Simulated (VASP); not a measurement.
Write the native input for VASP 6.6.1 that does the following.

| Item | Value |
| --- | --- |
| Task | single point |
| Functional | r2SCAN |
| Potentials or basis | VASP PAW PBE potentials, release 64 (Mn_pv) |
| Cutoff | 520 eV |
| k mesh | 11 × 11 × 11 |
| Occupations | fermi-dirac, width 0.05 eV |
| Spin | collinear spin, antiferromagnetic start |
| Starting moments | [3.833, -3.833] μB |
| Dipole correction | no |
| Further INCAR settings | ALGO = Normal; EDIFF = 1e-06; NBANDS = 24 |

Mn:

```
CELL_PARAMETERS angstrom
3.06059 0.00000 0.00000
0.00000 3.06059 0.00000
0.00000 0.00000 3.06059
ATOMIC_POSITIONS crystal
Mn 0.00000 0.00000 0.00000
Mn 0.50000 0.50000 0.50000
```

This isn't the form of Mn at room conditions, which is a 58-atom cubic cell.

The input as run:

POSCAR

```
Mn
1.0
    3.0605854892      0.0000000000      0.0000000000
    0.0000000000      3.0605854892      0.0000000000
    0.0000000000      0.0000000000      3.0605854892
Mn
2
Direct
    0.0000000000      0.0000000000      0.0000000000
    0.5000000000      0.5000000000      0.5000000000
```

INCAR.step1

```
SYSTEM = Mn
ALGO = Normal
EDIFF = 1E-4
ENCUT = 520
GGA = PE
ISMEAR = -1
ISPIN = 2
LASPH = .TRUE.
LCHARG = .FALSE.
LMAXMIX = 4
LREAL = .FALSE.
LWAVE = .TRUE.
MAGMOM = 3.833 -3.833
NBANDS = 24
NELM = 150
PREC = Accurate
SIGMA = 0.05
```

INCAR.step2

```
SYSTEM = Mn
ALGO = Normal
EDIFF = 1E-6
ENCUT = 520
ISIF = 2
ISMEAR = -1
ISPIN = 2
ISTART = 1
LASPH = .TRUE.
LCHARG = .TRUE.
LELF = .TRUE.
LMAXMIX = 4
LMIXTAU = .TRUE.
LORBIT = 11
LREAL = .FALSE.
LVHAR = .TRUE.
LWAVE = .FALSE.
MAGMOM = 3.833 -3.833
METAGGA = R2SCAN
NBANDS = 24
NELM = 150
PREC = Accurate
SIGMA = 0.05
```

KPOINTS

```
k-points
0
G
  11 11 11
  0 0 0
```

Potentials or basis: VASP PAW PBE potentials, release 64 (Mn_pv).

Run with:

```bash
$ cat potpaw_PBE.64/Mn_pv/POTCAR > POTCAR
$ cp INCAR.step1 INCAR
$ mpirun -np 1 vasp_std > vasp.out
$ cp INCAR.step2 INCAR
$ mpirun -np 1 vasp_std > vasp.out
```

It gave:

```json
{
  "Pressure": "3.7 GPa",
  "Band gap on the k mesh": "zero (filled and empty bands overlap)",
  "Net moment": "0.00 μB per cell",
  "Site moments": "Mn +3.78, -3.78 μB",
  "Valence electrons inside the program's atomic spheres": "Mn 11.57"
}
```

Caveat: the cell stands under pressure; the antiferromagnetic order is the one typed at the start, and another may lie lower; the PAW data sets were made with another functional, which shifts forces and pressure a little.

Wall time 75 s on 1 thread of Intel(R) Xeon(R) 6975P-C (Granite Rapids), on a shared host, peak memory 0.18 GiB.
